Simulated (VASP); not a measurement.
A run of VASP 6.6.1 is set up as follows.

The input POSCAR:

```
Ni
1.0
    0.0000000000      2.4384766438      2.4384766438
    2.4384766438      0.0000000000      2.4384766438
    2.4384766438      2.4384766438      0.0000000000
Ni
2
Direct
    0.1250000000      0.1250000000      0.1250000000
    0.8750000000      0.8750000000      0.8750000000
```

INCAR.step1

```
SYSTEM = Ni
PREC = Accurate
ENCUT = 520
ISMEAR = -1
SIGMA = 0.1
LREAL = .FALSE.
LASPH = .TRUE.
NELM = 60
NBANDS = 17
GGA = PE
ALGO = Normal
EDIFF = 1E-4
LWAVE = .TRUE.
LCHARG = .FALSE.
```

The input INCAR.step2:

```
SYSTEM = Ni
PREC = Accurate
ENCUT = 520
EDIFF = 1E-6
ISMEAR = -1
SIGMA = 0.1
LREAL = .FALSE.
LASPH = .TRUE.
NELM = 60
ALGO = Normal
ISIF = 2
LWAVE = .FALSE.
LCHARG = .FALSE.
METAGGA = R2SCAN
LMIXTAU = .TRUE.
NBANDS = 17
ISTART = 1
```

KPOINTS

```
regular mesh
0
G
  12 12 12
  0 0 0
```

Potentials or basis: VASP PAW PBE potentials, release 64 (Ni).

Launch:

```bash
$ cat potpaw_PBE.64/Ni/POTCAR > POTCAR
$ cp INCAR.step1 INCAR
$ mpirun -np 1 vasp_std > vasp.out
$ cp INCAR.step2 INCAR
$ mpirun -np 1 vasp_std > vasp.out
```

**Question.** Predict the pressure.

**Answer.** 10.6 GPa.

**Question.** Predict the band gap on the k mesh.

**Answer.** Zero (band 10 reaches 5.87 eV, above the bottom of band 11 at 5.51 eV).

Caveat: the PAW data sets were made with another functional, which shifts forces and pressure a little; the run has no spin polarisation. Spin polarisation is off, so any magnetic state and its effect on volume and gap are missing.

Run time: the r2SCAN single point behind this (2 atoms in its input) took 1.8 min (wall time) on one MPI rank of Intel Xeon Platinum 8488C (Sapphire Rapids). The host was shared with other jobs.
